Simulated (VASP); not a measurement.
Input of a VASP 6.6.1 run:

File POSCAR:

```
Si
1.0
    0.0000000000      2.7220852550      2.7220852550
    2.7220852550      0.0000000000      2.7220852550
    2.7220852550      2.7220852550      0.0000000000
Si
2
Direct
    0.2518368271      0.2518368271      0.2518368271
    0.0000000000      0.0000000000      0.0000000000
```

INCAR.step1

```
SYSTEM = Si
PREC     = Accurate       ! precision mode
ENCUT    = 550            ! plane-wave cutoff, eV
ISMEAR   = 0              ! smearing method
SIGMA    = 0.01           ! smearing width, eV
LREAL    = .False.        ! projectors in reciprocal space
LASPH    = .True.         ! aspherical terms in the spheres
NELM     = 120            ! most SCF steps
NBANDS   = 11             ! bands
GGA      = PE             ! functional
ALGO     = Normal         ! electronic algorithm
EDIFF    = 1E-5           ! SCF threshold, eV
LWAVE    = .True.         ! write WAVECAR
LCHARG   = .False.        ! write CHGCAR
GGA_COMPAT= .False.
```

File INCAR.step2:

```
SYSTEM = Si
PREC     = Accurate       ! precision mode
ENCUT    = 550            ! plane-wave cutoff, eV
EDIFF    = 1E-6           ! SCF threshold, eV
ISMEAR   = 0              ! smearing method
SIGMA    = 0.01           ! smearing width, eV
LREAL    = .False.        ! projectors in reciprocal space
LASPH    = .True.         ! aspherical terms in the spheres
NELM     = 120            ! most SCF steps
ALGO     = Normal         ! electronic algorithm
ISIF     = 2              ! what is computed and relaxed
LWAVE    = .False.        ! write WAVECAR
LCHARG   = .False.        ! write CHGCAR
METAGGA  = R2SCAN         ! meta-GGA
LMIXTAU  = .True.       
NBANDS   = 11             ! bands
ISTART   = 1            
GGA_COMPAT= .False.
```

File KPOINTS:

```
regular mesh
0
Gamma
  8 8 8
  0 0 0
```

Potentials or basis: VASP PAW PBE potentials, release 64 (Si).

Command:

```sh
$ cat potpaw_PBE.64/Si/POTCAR > POTCAR
$ cp INCAR.step1 INCAR
$ mpirun -np 1 vasp_std > vasp.out
$ cp INCAR.step2 INCAR
$ mpirun -np 1 vasp_std > vasp.out
```

Predict the pressure.

-0.2 GPa.

Predict the largest force.

0.233 eV/Å.

What does it give for the band gap on the k mesh?

0.72 eV (least direct gap 2.59 eV).

Stress tensor (GPa, compression positive):
```
-0.22 -0.36 -0.36
-0.36 -0.22 -0.36
-0.36 -0.36 -0.22
```

Caveat: the cell differs from its parent crystal (atom 1 moved by [0.01, 0.01, 0.01] A); the PAW data sets were made with another functional, which shifts forces and pressure a little. A k mesh can miss the band edges.

Timing: the r2SCAN single point behind this (2 atoms in its input) took 2.2 min of wall time on one MPI rank of Intel Xeon 8481C. The host was shared with other jobs, which can slow a run.
